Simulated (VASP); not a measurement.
**Zn5O3: single point with PBE**

The system is Zn5O3.

```xyz
8
Lattice="6.6602 0.0000 0.0000 -3.3301 5.7679 0.0000 0.0000 0.0000 2.8881" Properties=species:S:1:pos:R:3 pbc="T T T"
Zn    3.3301    1.9226    1.4440
Zn    0.0000    3.8452    1.4440
Zn   -0.7536    1.3053    1.4440
Zn    1.5073    0.0000    1.4440
Zn    2.5764    4.4625    1.4440
O    -2.5150    4.3561    0.0000
O     0.8151    1.4117    0.0000
O     5.0300    0.0000    0.0000
```

The cell was generated, and may not be a known phase.

```
Program                : VASP 6.6.1
Task                   : single point
Functional             : PBE
Potentials or basis    : VASP PAW PBE potentials, release 64 (Zn, O)
Cutoff                 : 600 eV
k mesh                 : 3 × 3 × 4
Occupations            : gaussian, width 0.2 eV
Spin                   : no spin polarisation
Dipole correction      : no
Further INCAR settings : ALGO = Normal; EDIFF = 1e-06; NBANDS = 49
```

```json
{
 "Pressure": "0.5 GPa",
 "Largest force": "0.051 eV/Å",
 "Band gap on the k mesh": "zero (bands 39 and 40 overlap by 1.77 eV)"
}
```

Forces on the atoms (eV/Å):
```
Zn   0.000  0.000  0.000
Zn   0.000  0.000  0.000
Zn  -0.026  0.044  0.000
Zn   0.051  0.000  0.000
Zn  -0.026 -0.044  0.000
O    0.022 -0.039  0.000
O    0.022  0.039  0.000
O   -0.045  0.000  0.000
```

Levels at points of the mesh, in eV from the Fermi level:
| k point | band 37 | band 38 | band 39 | band 40 | band 41 | band 42 |
| --- | --- | --- | --- | --- | --- | --- |
| (0.00, 0.00, 0.00) | -0.94 | -0.94 | -0.44 | 1.16 | 1.16 | 3.10 |
| (0.00, 0.00, 0.50) | -1.16 | -0.87 | 0.81 | 0.81 | 0.82 | 0.89 |

Run time: 100 s on 1 thread of Intel Xeon 8481C (shared host), peak memory 0.26 GiB.

Caveat: the k points lie up to 0.54 Å⁻¹ apart, too coarse for converged energies and pressures of a metal.
